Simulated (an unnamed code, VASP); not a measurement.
BeS in VASP and in the unnamed code

File INCAR:

```
SYSTEM = BeS
PREC = Accurate
ENCUT = 600
EDIFF = 1E-6
ISMEAR = -5
SIGMA = 0.1
LREAL = .False.
LASPH = .True.
NELM = 120
ALGO = Normal
ISIF = 2
LWAVE = .False.
LCHARG = .False.
GGA = PS
NBANDS = 11
GGA_COMPAT = .False.
```

The input KPOINTS:

```
Automatic mesh
0
Gamma
  6 6 6
  0 0 0
```

The input POSCAR:

```
BeS
1.0
    2.9413850405      0.0000000000      0.0000000000
    0.0000000000      2.9413850405      0.0000000000
    0.0000000000      0.0000000000      2.9413850405
Be S
1 1
Direct
    0.0000000000      0.0000000000      0.0000000000
    0.5000000000      0.5000000000      0.5000000000
```

Input for the unnamed code:

```yaml
crystal:
  lattice:
    - [2.9413850405, 0.0, 0.0]
    - [0.0, 2.9413850405, 0.0]
    - [0.0, 0.0, 2.9413850405]
  atoms:
    - { symbol: Be, position: [0.0, 0.0, 0.0] }
    - { symbol: S, position: [0.5, 0.5, 0.5] }
kpoints:
  mp_grid: { grid: [6, 6, 6] }
hamiltonian:
  xc: pbesol
scf:
  occupations: { method: tetrahedron }
  n_extra_bands: 4
output:
  forces: true
  stress: true
  eigenvalues: true
```

Alike in both runs: task single point; functional PBEsol; k mesh 6 × 6 × 6; occupations tetrahedron; no spin polarisation.

|  | VASP | unnamed code |
| --- | --- | --- |
| version | VASP 6.6.1 | unnamed code |
| potentials or method | VASP PAW PBE potentials, release 64 (Be, S) | plane waves |
| plane-wave cutoff (eV) | 600 | 420 |
| valence electrons in the cell | 8 | 8 |

|  | VASP | unnamed code | unnamed code less VASP |
| --- | --- | --- | --- |
| pressure (GPa) | -2.3 | -2.5 | -0.19 |

VASP's potentials were made for PBE, not for PBEsol. With one functional, cell and mesh, what is left measures potentials, basis and numerics. The unnamed code's warnings: band table not solved further, tetrahedron derivatives may miss energy slope.

Run times:

- unnamed code: 0.31 s of wall time on 4 threads of an Arm Neoverse V2, started by `dft run input.yaml --threads 4 --pin off --max-ram 3686MiB --backend cpu --events-out ev --progress --plain --runs-dir out`.

Each time is that of a single run on a shared host, so it is rough. A run may also have computed things that aren't shown. The unnamed code was a development build. These times show the scale of the cost.
